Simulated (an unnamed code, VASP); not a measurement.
# One calculation of SiC, two programs

The input INCAR:

```
ALGO = Normal
EDIFF = 1E-6
ENCUT = 600
GGA_COMPAT = False
ISIF = 2
ISMEAR = 0
LASPH = True
LCHARG = False
LREAL = False
LWAVE = False
NBANDS = 26
NELM = 120
PREC = Accurate
SIGMA = 0.05
```

KPOINTS

```
k-points
0
Gamma
  12 12 4
```

POSCAR

```
SiC
1.0
    3.0584677755      0.0000000000      0.0000000000
   -1.5292338877      2.6487107903      0.0000000000
    0.0000000000      0.0000000000     10.0120151167
Si C
4 4
Direct
    0.6873371001      0.3746742001      0.9378428256
    0.3126628999      0.6253257999      0.4378428256
   -0.0090300749     -0.0180601498      0.6879007609
    0.0090300749      0.0180601498      0.1879007609
    0.6604006245      0.3208012491      0.7498079005
    0.3395993755      0.6791987509      0.2498079005
   -0.0204531650     -0.0409063301      0.5004475130
    0.0204531650      0.0409063301      0.0004475130
```

Input for the unnamed code:

```yaml
crystal:
  lattice:
    - [3.0584677755, 0.0, 0.0]
    - [-1.5292338877, 2.6487107903, 0.0]
    - [0.0, 0.0, 10.0120151167]
  atoms:
    - { symbol: Si, position: [0.6873371001, 0.3746742001, 0.9378428256] }
    - { symbol: Si, position: [0.3126628999, 0.6253257999, 0.4378428256] }
    - { symbol: Si, position: [-0.0090300749, -0.0180601498, 0.6879007609] }
    - { symbol: Si, position: [0.0090300749, 0.0180601498, 0.1879007609] }
    - { symbol: C, position: [0.6604006245, 0.3208012491, 0.7498079005] }
    - { symbol: C, position: [0.3395993755, 0.6791987509, 0.2498079005] }
    - { symbol: C, position: [-0.020453165, -0.0409063301, 0.500447513] }
    - { symbol: C, position: [0.020453165, 0.0409063301, 0.000447513] }
basis:
  ecutwfc: 520.0
kpoints:
  mp_grid: { grid: [12, 12, 4] }
hamiltonian:
  xc: lda
  pseudopotentials: { kind: paw, paw: { folder: soft_1 } }
scf:
  occupations: { method: gaussian, width: 0.05 }
output:
  forces: true
  stress: true
  eigenvalues: true
```

Change from the starting cell: mode 5 frozen in at +0.110 Å, normal strain along y +0.0000.

Alike in both runs: task single point; functional LDA; k mesh 12 × 12 × 4; occupations gaussian, width 0.05 eV; no spin polarisation.

|  | VASP | unnamed code |
| --- | --- | --- |
| version | VASP 6.6.1 | unnamed code |
| potentials or method | VASP PAW LDA potentials, release 64 (Si, C) | scalar-relativistic, plane waves, PAW |
| plane-wave cutoff (eV) | 600 | 520 |
| valence electrons in the cell | 32 | 32 |

|  | VASP | unnamed code | unnamed code less VASP |
| --- | --- | --- | --- |
| gap on the k mesh at the Fermi level (eV) | 2.01 | 2.02 | +0.010 |
| least direct gap on the mesh (eV) | 3.16 | 3.18 | +0.014 |
| pressure (GPa) | 0.1 | -0.1 | -0.24 |
| traceless stress, the component that is largest in VASP (GPa) | -0.17 | -0.17 | +0.001 |
| rms of the force components (eV/Å) | 0.145 | 0.145 | 0.0000 |

The unnamed code warns that its potentials were made for another functional, while VASP's fit it. LDA's correlation is that of Perdew and Zunger in VASP and of Perdew and Wang (1992) in the unnamed code. Atom by atom the forces differ by 0.001 eV/Å (rms over components).

Run times:

- unnamed code: 28 s of wall time on 2 threads of an Arm Neoverse N1, started by `dft run input.yaml --threads 2 --pin off --max-ram 4096MiB --backend cpu --events-out ev --progress --plain --runs-dir out`.

Each time is that of a single run on a shared host, so it is rough. A run may also have computed things that aren't shown. The unnamed code was a development build. These times show the scale of the cost.
